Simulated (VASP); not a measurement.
# TaSb (Fm-3m) in VASP: single point with revPBE+U

Aim: the single point of TaSb with revPBE+U.

All numbers are computed with VASP 6.6.1; they aren't measurements. Logs are shortened: lines on timing, memory, paths and dates and some standing lists are left out, and cuts for length are marked.

### 1 The cell of the first run

Symmetry: Fm-3m, No. 225, cubic system. Conventional cell: a = 5.744 Å, b = 5.744 Å, c = 5.744 Å, α = 90.00°, β = 90.00°, γ = 90.00°. Within 3.8 Å of Ta (site symmetry m-3m) lie 6 Sb at 2.87 Å. Within 3.8 Å of Sb (site symmetry m-3m) lie 6 Ta at 2.87 Å.

### 2 Single point, revPBE+U, non-collinear spin, zero start, spin-orbit coupling

File INCAR:

```
PREC = Accurate
ENCUT = 500
EDIFF = 1E-6
ISMEAR = -1
SIGMA = 0.1
LREAL = F
LASPH = T
NELM = 200
ALGO = Normal
ISIF = 2
LWAVE = F
LCHARG = T
MAGMOM = 0 0 0 0 0 0
LORBIT = 11
LSORBIT = T
GGA_COMPAT = F
LORBMOM = T
LMAXMIX = 4
LDAU = T
LDAUTYPE = 2
LDAUL = 2 -1
LDAUU = 2 0
LDAUJ = 0 0
LDAUPRINT = 1
GGA = RE
LVHAR = T
NBANDS = 28
```

File KPOINTS:

```
Automatic mesh
0
Gamma
  5 5 5
```

File POSCAR:

```
TaSb
1.0
    0.0000000000      2.8719400000      2.8719400000
    2.8719400000      0.0000000000      2.8719400000
    2.8719400000      2.8719400000      0.0000000000
Ta Sb
1 1
Direct
    0.0000000000      0.0000000000      0.0000000000
    0.5000000000      0.5000000000      0.5000000000
```

Potentials or basis: VASP PAW PBE potentials, release 64 (Ta_pv, Sb).

Launch:

```sh
cat potpaw_PBE.64/Ta_pv/POTCAR potpaw_PBE.64/Sb/POTCAR > POTCAR
mpirun -np 1 vasp_ncl > vasp.out
```

OUTCAR:

```text
PREC = Accurate
   ENCUT = 500
   EDIFF = 1E-6
   ISMEAR = -1
   LREAL = F
   LASPH = T
   NELM = 200
   ISIF = 2
   LORBIT = 11
   LSORBIT = T
   GGA = RE

 ion  position               nearest neighbor table
   1  0.000  0.000  0.000-   2 2.87   2 2.87   2 2.87   2 2.87   2 2.87   2 2.87
   2  0.500  0.500  0.500-   1 2.87   1 2.87   1 2.87   1 2.87   1 2.87   1 2.87

  LATTYP: Found a face centered cubic cell.
 ALAT       =     5.7438800000

  Lattice vectors:

 A1 = (   0.0000000000,   2.8719400000,   2.8719400000)
 A2 = (   2.8719400000,   0.0000000000,   2.8719400000)
 A3 = (   2.8719400000,   2.8719400000,   0.0000000000)

Analysis of symmetry for initial positions (statically):
=====================================================================
 Subroutine PRICEL returns:
 Original cell was already a primitive cell.

 Routine SETGRP: Setting up the symmetry group for a
 face centered cubic supercell.

 Subroutine GETGRP returns: Found 48 space group operations
 (whereof 48 operations were pure point group operations)
 out of a pool of 48 trial point group operations.

The static configuration has the point symmetry O_h .

Analysis of symmetry for dynamics (positions and initial velocities):
=====================================================================
 Subroutine PRICEL returns:
 Original cell was already a primitive cell.

 Routine SETGRP: Setting up the symmetry group for a
 face centered cubic supercell.

 Subroutine GETGRP returns: Found 48 space group operations
 (whereof 48 operations were pure point group operations)
 out of a pool of 48 trial point group operations.

The dynamic configuration has the point symmetry O_h .

Analysis of structural, dynamic, and magnetic symmetry:
=====================================================================
 Subroutine PRICEL returns:
 Original cell was already a primitive cell.

 Routine SETGRP: Setting up the symmetry group for a
 face centered cubic supercell.

 Subroutine GETGRP returns: Found 48 space group operations
 (whereof 48 operations were pure point group operations)
 out of a pool of 48 trial point group operations.

The overall configuration has the point symmetry O_h .

 Subroutine INISYM returns: Found 48 space group operations
 (whereof 48 operations are pure point group operations),
[... 523 lines left out ...]
      0.00000      0.00000      0.00000         0.000000     -0.000000     -0.000000
      2.87194      2.87194      2.87194        -0.000000      0.000000      0.000000
 -----------------------------------------------------------------------------------
    total drift:                               -0.000000      0.000000      0.000000

  FREE ENERGIE OF THE ION-ELECTRON SYSTEM (eV)
  ---------------------------------------------------
  free  energy   TOTEN  =       -13.0035069441 eV

  energy  without entropy=      -12.9158218421  energy(sigma->0) =      -12.95966439

 orbital moment (x)

 # of ion     p       d       tot
 ----------------------------------------
  1        -0.000   0.000   0.000
  2         0.000   0.000   0.000
 ----------------------------------------
            0.000   0.000   0.000

 orbital moment (y)

 # of ion     p       d       tot
 ----------------------------------------
  1         0.000   0.000   0.000
  2         0.000   0.000   0.000
 ----------------------------------------
            0.000   0.000   0.000

 orbital moment (z)

 # of ion     p       d       tot
 ----------------------------------------
  1         0.000   0.000   0.000
  2         0.000   0.000   0.000
 ----------------------------------------
            0.000   0.000   0.000

 Spin-Orbit-Coupling matrix elements

 Ion:    1  E_soc:     -1.5097202
 l=   1
     0.0000000    -0.2117161    -0.2117161
    -0.2117161     0.0000000    -0.2117161
    -0.2117161    -0.2117161     0.0000000
 l=   2
     0.0000000    -0.0108556     0.0000000    -0.0108556    -0.0290483
    -0.0108556     0.0000000    -0.0217862    -0.0108556    -0.0072621
     0.0000000    -0.0217862     0.0000000    -0.0217862     0.0000000
    -0.0108556    -0.0108556    -0.0217862     0.0000000    -0.0072621
    -0.0290483    -0.0072621     0.0000000    -0.0072621     0.0000000
 l=   3
     0.0000000     0.0000000     0.0000000     0.0000000     0.0000000     0.0000000     0.0000000
     0.0000000     0.0000000     0.0000000     0.0000000     0.0000000     0.0000000     0.0000000
     0.0000000     0.0000000     0.0000000     0.0000000     0.0000000     0.0000000     0.0000000
     0.0000000     0.0000000     0.0000000     0.0000000     0.0000000     0.0000000     0.0000000
     0.0000000     0.0000000     0.0000000     0.0000000     0.0000000     0.0000000     0.0000000
     0.0000000     0.0000000     0.0000000     0.0000000     0.0000000     0.0000000     0.0000000
     0.0000000     0.0000000     0.0000000     0.0000000     0.0000000     0.0000000     0.0000000

 Ion:    2  E_soc:     -0.1348380
 l=   1
     0.0000000    -0.0226662    -0.0226662
    -0.0226662     0.0000000    -0.0226662
    -0.0226662    -0.0226662     0.0000000
 l=   2
     0.0000000    -0.0000381     0.0000000    -0.0000381     0.0002313
    -0.0000381     0.0000000     0.0001735    -0.0000381     0.0000578
     0.0000000     0.0001735     0.0000000     0.0001735     0.0000000
    -0.0000381    -0.0000381     0.0001735     0.0000000     0.0000578
     0.0002313     0.0000578     0.0000000     0.0000578     0.0000000
 l=   3
     0.0000000     0.0000000     0.0000000     0.0000000     0.0000000     0.0000000     0.0000000
     0.0000000     0.0000000     0.0000000     0.0000000     0.0000000     0.0000000     0.0000000
     0.0000000     0.0000000     0.0000000     0.0000000     0.0000000     0.0000000     0.0000000
     0.0000000     0.0000000     0.0000000     0.0000000     0.0000000     0.0000000     0.0000000
     0.0000000     0.0000000     0.0000000     0.0000000     0.0000000     0.0000000     0.0000000
     0.0000000     0.0000000     0.0000000     0.0000000     0.0000000     0.0000000     0.0000000
     0.0000000     0.0000000     0.0000000     0.0000000     0.0000000     0.0000000     0.0000000

 total charge

# of ion       s       p       d       tot
------------------------------------------
    1        0.293   6.079   2.252   8.625
    2        1.088   1.395   0.067   2.550
--------------------------------------------------
tot          1.381   7.474   2.319  11.175

 magnetization (x)

# of ion       s       p       d       tot
------------------------------------------
    1       -0.000  -0.000  -0.000  -0.000
    2       -0.000  -0.000  -0.000  -0.000
--------------------------------------------------
tot         -0.000  -0.000  -0.000  -0.000

 magnetization (y)

# of ion       s       p       d       tot
------------------------------------------
    1       -0.000  -0.000   0.000  -0.000
    2       -0.000   0.000   0.000   0.000
--------------------------------------------------
tot         -0.000   0.000   0.000  -0.000

 magnetization (z)

# of ion       s       p       d       tot
------------------------------------------
    1        0.000   0.000  -0.000   0.000
    2        0.000   0.000   0.000   0.000
--------------------------------------------------
tot          0.000   0.000  -0.000   0.000
```

Run time: 97 s. Hardware: 1 thread of Intel Xeon 8481C, shared host; peak memory 0.28 GiB.

What came out:

```yaml
Free_energy: -13.0035 eV
Pressure: -0.6 GPa
Net_moment: 0.00 μB per cell
Valence_electrons_inside_the_program's_atomic_spheres: Ta 8.62; Sb 2.55
```

Moments on the atoms (μB; x, y, z):
```
Ta  0.00 0.00 0.00
Sb  0.00 0.00 0.00
```

Caveat: the k points lie up to 0.38 Å⁻¹ apart; the PAW data sets were made with another functional, which shifts forces and pressure a little; the U is typed as a test and isn't derived for this compound. The state reached can hang on the start; a lower one may exist.
